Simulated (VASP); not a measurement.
# HgTe (I-4m2) in VASP: single point with PBEsol

Aim: the single point of HgTe with PBEsol.

Program: VASP 6.6.1. These are calculated values, not measurements. Logs are shortened: lines on timing, memory, paths and dates and some standing lists are left out, and cuts for length are marked.

### Step 1. The cell of the first run

The structure is tetragonal, space group I-4m2 (No. 119). Conventional cell: a = 4.591 Å, b = 4.591 Å, c = 6.429 Å, α = 90.00°, β = 90.00°, γ = 90.00°. Within 3.7 Å of Hg (site symmetry -4m2) lie 4 Te at 2.80 Å. Within 3.7 Å of Te (site symmetry -4m2) lie 4 Hg at 2.80 Å.

### Step 2. Single point, PBEsol

INCAR reads:

```
  PREC = Accurate
  ENCUT = 500
  EDIFF = 1E-6
  ISMEAR = 0
  SIGMA = 0.05
  LREAL = F
  LASPH = T
  NELM = 120
  ALGO = Normal
  ISIF = 2
  LWAVE = F
  LCHARG = F
  GGA = PS
  NBANDS = 16
  GGA_COMPAT = F
```

KPOINTS reads:

```
regular mesh
0
Gamma
  6 6 6
```

POSCAR reads:

```
HgTe
1.0
    0.0000000000      3.2466450000      3.2145000000
    3.2466450000      0.0000000000      3.2145000000
    3.2466450000      3.2466450000      0.0000000000
Hg Te
1 1
Direct
    0.0000000000      0.0000000000      0.0000000000
    0.2500000000      0.2500000000      0.2500000000
```

Potentials or basis: VASP PAW PBE potentials, release 64 (Hg, Te).

Started as:

```
> cat potpaw_PBE.64/Hg/POTCAR potpaw_PBE.64/Te/POTCAR > POTCAR
> mpirun -np 1 vasp_std > vasp.out
```

OUTCAR:

```text
PREC = Accurate
   ENCUT = 500
   EDIFF = 1E-6
   ISMEAR = 0
   LREAL = F
   LASPH = T
   NELM = 120
   ISIF = 2
   GGA = PS

 ion  position               nearest neighbor table
   1  0.000  0.000  0.000-   2 2.80   2 2.80   2 2.80   2 2.80
   2  0.250  0.250  0.250-   1 2.80   1 2.80   1 2.80   1 2.80

  LATTYP: Found a body centered tetragonal cell.
 ALAT       =     4.5914493912
 C/A-ratio  =     1.4002114479

  Lattice vectors:

 A1 = (   0.0000000000,  -3.2466450000,  -3.2145000000)
 A2 = (   0.0000000000,   3.2466450000,  -3.2145000000)
 A3 = (   3.2466450000,   0.0000000000,   3.2145000000)

Analysis of symmetry for initial positions (statically):
=====================================================================
 Subroutine PRICEL returns:
 Original cell was already a primitive cell.

 Routine SETGRP: Setting up the symmetry group for a
 body centered tetragonal supercell.

 Subroutine GETGRP returns: Found  8 space group operations
 (whereof  8 operations were pure point group operations)
 out of a pool of 16 trial point group operations.

The static configuration has the point symmetry D_2d.

Analysis of symmetry for dynamics (positions and initial velocities):
=====================================================================
 Subroutine PRICEL returns:
 Original cell was already a primitive cell.

 Routine SETGRP: Setting up the symmetry group for a
 body centered tetragonal supercell.

 Subroutine GETGRP returns: Found  8 space group operations
 (whereof  8 operations were pure point group operations)
 out of a pool of 16 trial point group operations.

The dynamic configuration has the point symmetry D_2d.

 Subroutine INISYM returns: Found  8 space group operations
 (whereof  8 operations are pure point group operations),
 and found     1 'primitive' translations

----------------------------------------------------------------------------------------

                                     Primitive cell

  volume of cell :      67.7662

  direct lattice vectors                    reciprocal lattice vectors
     0.000000000  3.246645000  3.214500000    -0.154005135  0.154005135  0.155545186
     3.246645000  0.000000000  3.214500000     0.154005135 -0.154005135  0.155545186
     3.246645000  3.246645000  0.000000000     0.154005135  0.154005135 -0.155545186

  length of vectors
[... 74 lines left out ...]
   ISTART =      0    job   : 0-new  1-cont  2-samecut
   ICHARG =      2    charge: 1-file 2-atom 10-const
   ISPIN  =      1    spin polarized calculation?
   LNONCOLLINEAR =      F non collinear calculations
   LSORBIT =      F    spin-orbit coupling
   LASPH  =      T    aspherical Exc in radial PAW
   ENCUT  =  500.0 eV  36.75 Ry    6.06 a.u.   8.33  8.33  8.37*2*pi/ulx,y,z
   NELM   =    120;   NELMIN=  2; NELMDL= -5     # of ELM steps
   EDIFF  = 0.1E-05   stopping-criterion for ELM
   LREAL  =      F    real-space projection
[... 7 lines left out ...]
   TEBEG  =    0.0;   TEEND  =   0.0 temperature during run
   PSTRESS=    0.0 pullay stress
   NELECT =      18.0000    total number of electrons
   NUPDOWN=      -1.0000    fix difference up-down
   EMIN   =  10.00;   EMAX   =-10.00  energy-range for DOS
   EFERMI =   0.00;   METHOD = LEGACY
   ISMEAR =     0;   SIGMA  =   0.05  broadening in eV -4-tet -1-fermi 0-gaus
   EFERMI_NEDOS =   21; number of points for ismear=-14 and -15
   IALGO  =     38    algorithm
   IMIX   =      4    mixing-type and parameters
     AMIX     =   0.40;   BMIX     =  1.00
     AMIX_MAG =   1.60;   BMIX_MAG =  1.00
  volume/ion in A,a.u.               =      33.88       228.65
  Fermi-wavevector in a.u.,A,eV,Ry     =   1.052353  1.988658 15.067720  1.107446
  Thomas-Fermi vector in A             =   2.187432
   LORBIT       =      0    0 simple, 1 ext, 2 COOP (PROOUT), +10 PAW based schemes
   GGA     = PS    functional components
   LHFCALC =     F    Hartree Fock is set to
   AEXX    =    0.0000 exact exchange contribution
   IVDW    =     0    specifies the selected vdW correction
   LEPSILON=     F    determine dielectric tensor
   LRPA    =     F    only Hartree local field effects (RPA)
 non-spin polarized calculation
 Gauss-broadening in eV      SIGMA  =   0.05
  energy-cutoff  :      500.00
  volume of cell :       67.77
 maximum number of plane-waves:      1751
 NGX is ok and might be reduce to    36

 number of electron      18.0000001 magnetization

 Free energy of the ion-electron system (eV)
  ---------------------------------------------------
  ext. energy  EPLUGINS =         0.00000000
  ---------------------------------------------------
  free energy    TOTEN  =        -4.35979442 eV

  energy without entropy =       -4.35947223  energy(sigma->0) =       -4.35963332

 E-fermi :   2.9359     XC(G=0):  -8.9184

 val. band max:        2.9084281145   @ k =   0.0000   0.0000   0.0000
 cond. band min:       2.9414531948   @ k =   0.0000   0.0000   0.0000
 fundamental gap:      0.0330250803
 Fermi energy:         2.9358838238

 k-point     1 :       0.0000    0.0000    0.0000
  band No.  band energies     occupation
      1      -9.0770      2.00000
      2      -4.4099      2.00000
      3      -4.4099      2.00000
      4      -4.4082      2.00000
      5      -3.8827      2.00000
      6      -3.8752      2.00000
[... 433 lines left out ...]
      3      -4.1218      2.00000
      4      -4.0580      2.00000
      5      -3.8340      2.00000
      6      -3.5546      2.00000
[... 8 lines left out ...]
     15      13.3003      0.00000
     16      14.1946      0.00000

 [... further k-points ...]

------------------------ aborting loop because EDIFF is reached ----------------------------------------

  FORCE on cell =-STRESS in cart. coord.  units (eV):
  Direction    XX          YY          ZZ          XY          YZ          ZX
  --------------------------------------------------------------------------------------
  -------------------------------------------------------------------------------------
  Total        0.3854253      0.3854253      0.4388262      0.0000000      0.0000000     -0.0000000
  in kB        9.1125057      9.1125057     10.3750484      0.0000000      0.0000000     -0.0000000
  external PRESSURE =       9.5333533 kB  Pullay stress =       0.0000000 kB

 VOLUME and BASIS-vectors are now :
 -----------------------------------------------------------------------------
  energy-cutoff  :      500.00
  volume of cell :       67.77
      direct lattice vectors                 reciprocal lattice vectors
     0.000000000  3.246645000  3.214500000    -0.154005135  0.154005135  0.155545186
     3.246645000  0.000000000  3.214500000     0.154005135 -0.154005135  0.155545186
     3.246645000  3.246645000  0.000000000     0.154005135  0.154005135 -0.155545186

 POSITION                                       TOTAL-FORCE (eV/Angst)
 -----------------------------------------------------------------------------------
      0.00000      0.00000      0.00000         0.000000      0.000000      0.000000
      1.62332      1.62332      1.60725        -0.000000     -0.000000     -0.000000
 -----------------------------------------------------------------------------------
    total drift:                               -0.000000     -0.000000      0.000000

  FREE ENERGIE OF THE ION-ELECTRON SYSTEM (eV)
  ---------------------------------------------------
  free  energy   TOTEN  =        -4.3597944210 eV

  energy  without entropy=       -4.3594722263  energy(sigma->0) =       -4.35963332
```

OSZICAR:

```text
N       E                     dE             d eps       ncg     rms          rms(c)
DAV:   1     0.102348365844E+03    0.10235E+03   -0.77570E+03   960   0.939E+02
DAV:   2    -0.908903242557E+00   -0.10326E+03   -0.96650E+02  1072   0.225E+02
DAV:   3    -0.456389458879E+01   -0.36550E+01   -0.36439E+01  1240   0.432E+01
DAV:   4    -0.459705188501E+01   -0.33157E-01   -0.33153E-01  1360   0.375E+00
DAV:   5    -0.459723438980E+01   -0.18250E-03   -0.18250E-03  1312   0.225E-01    0.759E+00
DAV:   6    -0.437268522900E+01    0.22455E+00   -0.44195E-01  1128   0.911E+00    0.606E+00
DAV:   7    -0.436197717930E+01    0.10708E-01   -0.10171E-01  1112   0.218E+00    0.227E+00
DAV:   8    -0.436001316544E+01    0.19640E-02   -0.10741E-02  1088   0.120E+00    0.562E-01
DAV:   9    -0.435977964285E+01    0.23352E-03   -0.72170E-04  1256   0.313E-01    0.118E-01
DAV:  10    -0.435978838859E+01   -0.87457E-05   -0.80956E-05  1160   0.821E-02    0.495E-02
DAV:  11    -0.435979570417E+01   -0.73156E-05   -0.20769E-05  1184   0.359E-02    0.285E-02
DAV:  12    -0.435979443990E+01    0.12643E-05   -0.32768E-06  1112   0.149E-02    0.154E-02
DAV:  13    -0.435979442104E+01    0.18867E-07   -0.29005E-07   696   0.306E-03
   1 F= -.43597944E+01 E0= -.43596333E+01  d E =-.322195E-03
```

stdout:

```text
POSCAR found type information on POSCAR HgTe
 POSCAR found :  2 types and       2 ions
 scaLAPACK will be used
 -----------------------------------------------------------------------------
|                                                                             |
|                                                                             |
|     You enforced a specific xc type in the INCAR file but a different       |
|     I HOPE YOU KNOW WHAT YOU ARE DOING!                                     |
|                                                                             |
 -----------------------------------------------------------------------------

 LDA part: xc-table for (Slater+PW92), standard interpolation
 POSCAR, INCAR and KPOINTS ok, starting setup
 FFT: planning ... GRIDC
 FFT: planning ... GRID_SOFT
 FFT: planning ... GRID
 WAVECAR not read
 entering main loop
```

Wall time 21 s (1 thread of Intel Xeon (Emerald Rapids), shared host); peak memory 0.21 GiB.

What came out:

```
Free energy            : -4.3598 eV
Pressure               : 1.0 GPa
Band gap on the k mesh : 0.03 eV
```

Caveat: the PAW data sets were made with another functional, which shifts forces and pressure a little; spin-orbit coupling is left out, which moves the levels of the heavy elements.
